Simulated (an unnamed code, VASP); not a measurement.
One calculation of Al3GaN4, two programs

File POSCAR:

```
Al3GaN4
1.0
    3.1148907773      0.0000000000      0.0000000000
    0.0000000000      3.1148907773      0.0000000000
    0.0000000000      0.0000000000      8.7888693569
Al N Ga
3 4 1
Direct
    0.0000000000      0.0000000000      0.7537727936
    0.5000000000      0.5000000000      0.0000000000
    0.0000000000      0.0000000000      0.2462272064
    0.0000000000      0.5000000000      0.8767730948
    0.5000000000      0.0000000000      0.1232269052
    0.0000000000      0.5000000000      0.3677958638
    0.5000000000      0.0000000000      0.6322041362
    0.5000000000      0.5000000000      0.5000000000
```

Contents of INCAR.step1:

```
SYSTEM = Al3GaN4
  ALGO = Normal
  EDIFF = 1E-4
  ENCUT = 520
  GGA = PE
  ISMEAR = 0
  LASPH = .TRUE.
  LCHARG = .FALSE.
  LREAL = .FALSE.
  LWAVE = .TRUE.
  NBANDS = 31
  NELM = 60
  PREC = Accurate
  SIGMA = 0.01
```

File INCAR.step2:

```
SYSTEM = Al3GaN4
  ALGO = Normal
  EDIFF = 1E-6
  ENCUT = 520
  ISIF = 2
  ISMEAR = 0
  ISTART = 1
  LASPH = .TRUE.
  LCHARG = .TRUE.
  LELF = .TRUE.
  LMIXTAU = .TRUE.
  LREAL = .FALSE.
  LVHAR = .TRUE.
  LWAVE = .FALSE.
  METAGGA = R2SCAN
  NBANDS = 31
  NELM = 60
  PREC = Accurate
  SIGMA = 0.01
```

Contents of KPOINTS:

```
k-points
0
G
  8 8 4
  0 0 0
```

Input for the unnamed code:

```yaml
crystal:
  lattice:
    - [3.1148907773, 0.0, 0.0]
    - [0.0, 3.1148907773, 0.0]
    - [0.0, 0.0, 8.7888693569]
  atoms:
    - { symbol: Al, position: [0.0, 0.0, 0.7537727936] }
    - { symbol: "N", position: [0.0, 0.5, 0.8767730948] }
    - { symbol: Al, position: [0.5, 0.5, 0.0] }
    - { symbol: "N", position: [0.5, 0.0, 0.1232269052] }
    - { symbol: Al, position: [0.0, 0.0, 0.2462272064] }
    - { symbol: "N", position: [0.0, 0.5, 0.3677958638] }
    - { symbol: Ga, position: [0.5, 0.5, 0.5] }
    - { symbol: "N", position: [0.5, 0.0, 0.6322041362] }
kpoints:
  mp_grid: { grid: [8, 8, 4] }
  band_path:
    path:
      - [0.0, 0.0, 0.0]
      - [0.0, 0.5, 0.0]
      - [0.5, 0.5, 0.0]
      - [0.0, 0.0, 0.5]
      - [0.0, 0.5, 0.5]
      - [0.5, 0.5, 0.5]
      - [0.0, 0.0, 0.05]
    npoints: 1
hamiltonian:
  xc: r2scan
scf:
  occupations: { method: fixed }
  n_extra_bands: 6
output:
  forces: true
  stress: true
  eigenvalues: true
```

Alike in both runs: task single point; functional r2SCAN; k mesh 8 × 8 × 4; no spin polarisation.

|  | VASP | unnamed code |
| --- | --- | --- |
| version | VASP 6.6.1 | unnamed code |
| potentials or method | VASP PAW PBE potentials, release 64 (Al, N, Ga_d) | plane waves, PAW |
| plane-wave cutoff (eV) | 520 | 500 |
| occupations | gaussian, width 0.01 eV | fixed |
| valence electrons in the cell | 42 | 42 |

|  | VASP | unnamed code | unnamed code less VASP |
| --- | --- | --- | --- |
| gap on the k mesh at the Fermi level (eV) | 3.82 | 3.82 | +0.009 |
| pressure (GPa) | 0.0 | 0.0 | +0.02 |
| rms of the force components (eV/Å) | 0.027 | 0.000 | -0.0267 |

VASP's potentials were made for PBE, not for r2SCAN.

Cost of the runs:

- unnamed code: 12 s of wall time on 2 threads of an Arm Neoverse V2, started by `dft run input.yaml --threads 2 --pin off --max-ram 3686MiB --backend cpu --events-out ev --progress --plain --runs-dir out`.

Each run was timed once on a shared host, so it is rough. A time includes anything else that the run computed. The unnamed code was a development build.
